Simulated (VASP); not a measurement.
Input of a VASP 6.6.1 run:

Contents of POSCAR:

```
Li8Br7Cl
1.0
   10.7451970000      0.0000000000      0.0000000000
    0.0000000000     10.7451970000      0.0000000000
    0.0000000000      0.0000000000     10.7451970000
Br Cl Li
28 4 32
Direct
    0.2492290000      0.0008420000      0.9997350000
    0.2513360000      0.9988460000      0.4998170000
    0.2491470000      0.4994840000      0.0001580000
    0.2511460000      0.5012060000      0.4995500000
    0.7515600000      0.0023550000      0.9983220000
    0.7491930000      0.0002780000      0.5012740000
    0.7494490000      0.5002980000      0.5011080000
    0.9987430000      0.2499030000      0.5014860000
    0.9993840000      0.7489230000      0.0003400000
    0.9999690000      0.7498360000      0.5001120000
    0.5023990000      0.2519100000      0.9989220000
    0.5012450000      0.2503630000      0.5012650000
    0.5013870000      0.7494420000      0.9999650000
    0.0003490000      0.0010940000      0.2493980000
    0.9992670000      0.0020650000      0.7512560000
    0.9994210000      0.4987600000      0.2480080000
    0.9978600000      0.4974320000      0.7522940000
    0.5005820000      0.9992750000      0.2509100000
    0.5012240000      0.0002980000      0.7491740000
    0.5016540000      0.5012600000      0.2502120000
    0.5023870000      0.4999910000      0.7497810000
    0.2491930000      0.2498850000      0.2486800000
    0.2489260000      0.2500610000      0.7509570000
    0.2517040000      0.7501600000      0.2509730000
    0.2510630000      0.7500090000      0.7490290000
    0.7514490000      0.2514820000      0.2473350000
    0.7491330000      0.7494430000      0.2498430000
    0.7496240000      0.7490750000      0.7500820000
    0.7519450000      0.4969090000      0.9983900000
    0.9972500000      0.2512740000      0.9991860000
    0.5005040000      0.7498690000      0.5005580000
    0.7513400000      0.2517750000      0.7528980000
    0.9996410000      0.0082070000      0.9993840000
    0.9999560000      0.9996770000      0.5005220000
    0.9927660000      0.4931360000      0.0001100000
    0.0001290000      0.4990480000      0.4999340000
    0.5006670000      0.0003690000      0.0013010000
    0.5009900000      0.9944120000      0.5003340000
    0.5066010000      0.5002310000      0.9997440000
    0.5022210000      0.5084580000      0.5000760000
    0.2425560000      0.2502910000      0.9980740000
    0.2494440000      0.2498740000      0.5006590000
    0.2497540000      0.7502730000      0.0011120000
    0.2598730000      0.7496510000      0.5006500000
    0.7562660000      0.2598850000      0.9915860000
    0.7497200000      0.2513740000      0.5079500000
    0.7507070000      0.7477120000      0.9994390000
    0.7433820000      0.7491290000      0.5003490000
    0.2512250000      0.9995090000      0.2505930000
    0.2503580000      0.0009440000      0.7488220000
    0.2520080000      0.4982230000      0.2479020000
    0.2498370000      0.4996910000      0.7497450000
    0.7526560000      0.0019700000      0.2493230000
    0.7494530000      0.0068940000      0.7499270000
    0.7521200000      0.4999960000      0.2410320000
    0.7503520000      0.4941470000      0.7573000000
    0.9987860000      0.2490390000      0.2391430000
    0.9934960000      0.2494960000      0.7559090000
    0.0011090000      0.7487570000      0.2518270000
    0.9993070000      0.7492480000      0.7506940000
    0.5023280000      0.2498170000      0.2496960000
    0.5081010000      0.2502540000      0.7496280000
    0.5000490000      0.7489920000      0.2568620000
    0.5018080000      0.7500250000      0.7438690000
```

File INCAR.step1:

```
SYSTEM = Li8Br7Cl
ALGO = Normal ; EDIFF = 1E-5
ENCUT = 520 ; GGA = PE
ISIF = 2 ; ISMEAR = -1
LASPH = .TRUE. ; LREAL = Auto
LUSENCCL = .FALSE. ; LWAVE = .TRUE.
NBANDS = 198 ; NELM = 60
PREC = Accurate ; SIGMA = 0.05
```

Contents of INCAR.step2:

```
SYSTEM = Li8Br7Cl
ALGO = Normal ; EDIFF = 1E-6
ENCUT = 520 ; GGA = PE
HFSCREEN = 0.2079 ; ISIF = 2
ISMEAR = -1 ; ISTART = 1
LASPH = .TRUE. ; LCHARG = .TRUE.
LELF = .TRUE. ; LHFCALC = .TRUE.
LREAL = Auto ; LUSENCCL = .FALSE.
LVHAR = .TRUE. ; LWAVE = .FALSE.
NBANDS = 198 ; NELM = 60
PREC = Accurate ; PRECFOCK = Fast
SIGMA = 0.05
```

File KPOINTS:

```
k-points
0
G
  1 1 1
  0 0 0
```

Potentials or basis: VASP PAW PBE potentials, release 64 (Br, Cl, Li_sv).

Command:

```bash
$ cat potpaw_PBE.64/Br/POTCAR potpaw_PBE.64/Cl/POTCAR potpaw_PBE.64/Li_sv/POTCAR > POTCAR
$ cp INCAR.step1 INCAR
$ mpirun -np 1 vasp_gam > vasp.out
$ cp INCAR.step2 INCAR
$ mpirun -np 1 vasp_gam > vasp.out
```

Q: Estimate the band gap on the k mesh.

A: 6.45 eV.

Q: What does it give for the largest force?

A: 0.122 eV/Å.

Forces in eV/Å, atoms in the order of the input:
```
Br   0.002  0.015  0.003
Br   0.014  0.001  0.005
Br   0.006 -0.013 -0.018
Br   0.019 -0.006  0.010
Br  -0.002  0.018  0.009
Br   0.000  0.001  0.002
Br   0.003 -0.007  0.004
Br  -0.002 -0.005  0.001
Br  -0.012 -0.008  0.002
Br   0.006  0.003  0.005
Br   0.011 -0.010 -0.009
Br   0.011 -0.005 -0.003
Br   0.015 -0.016 -0.003
Br   0.007 -0.002 -0.016
Br  -0.005  0.002 -0.001
Br   0.005 -0.007 -0.006
Br   0.001 -0.002  0.011
Br   0.018 -0.005  0.009
Br   0.013 -0.001  0.000
Br   0.015 -0.006 -0.008
Br   0.003  0.003  0.016
Br   0.002 -0.007 -0.006
Br   0.000  0.002  0.008
Br   0.006 -0.010  0.014
Br   0.017 -0.005 -0.003
Br   0.002 -0.001  0.002
Br   0.014 -0.003  0.002
Br  -0.003  0.002  0.005
Cl   0.002  0.006 -0.001
Cl   0.007  0.002 -0.019
Cl   0.005  0.004 -0.007
Cl   0.006 -0.003 -0.001
Li  -0.013 -0.069  0.019
Li   0.008  0.004 -0.009
Li   0.074  0.076 -0.005
Li  -0.025  0.021  0.001
Li   0.016 -0.005 -0.032
Li  -0.021  0.064 -0.008
Li  -0.060 -0.002  0.004
Li  -0.028 -0.067 -0.001
Li   0.073  0.023  0.030
Li   0.014  0.004  0.003
Li   0.010 -0.035 -0.031
Li  -0.054  0.007 -0.014
Li  -0.071 -0.068  0.072
Li   0.016 -0.002 -0.066
Li  -0.010  0.019 -0.008
Li   0.077 -0.005  0.015
Li  -0.022  0.014 -0.018
Li  -0.005 -0.003  0.031
Li  -0.045  0.043  0.030
Li   0.009 -0.017  0.031
Li  -0.065 -0.026 -0.012
Li   0.024 -0.061  0.032
Li  -0.050 -0.023  0.059
Li  -0.003  0.062 -0.072
Li   0.017  0.027  0.049
Li   0.068  0.013 -0.072
Li  -0.024  0.029 -0.046
Li   0.003  0.015 -0.015
Li  -0.030  0.004  0.008
Li  -0.058 -0.003  0.015
Li   0.012  0.029 -0.065
Li  -0.021 -0.002  0.068
```

Caveat: the k points lie up to 0.58 Å⁻¹ apart; the PAW data sets were made with another functional, which shifts forces and pressure a little. A k mesh can miss the band edges.

Run time: the HSE06 single point behind this (64 atoms in its input) took 3.8 min (wall time) on one NVIDIA H100 GPU, with one MPI rank of Intel Xeon 8481C. The host was shared with other jobs.
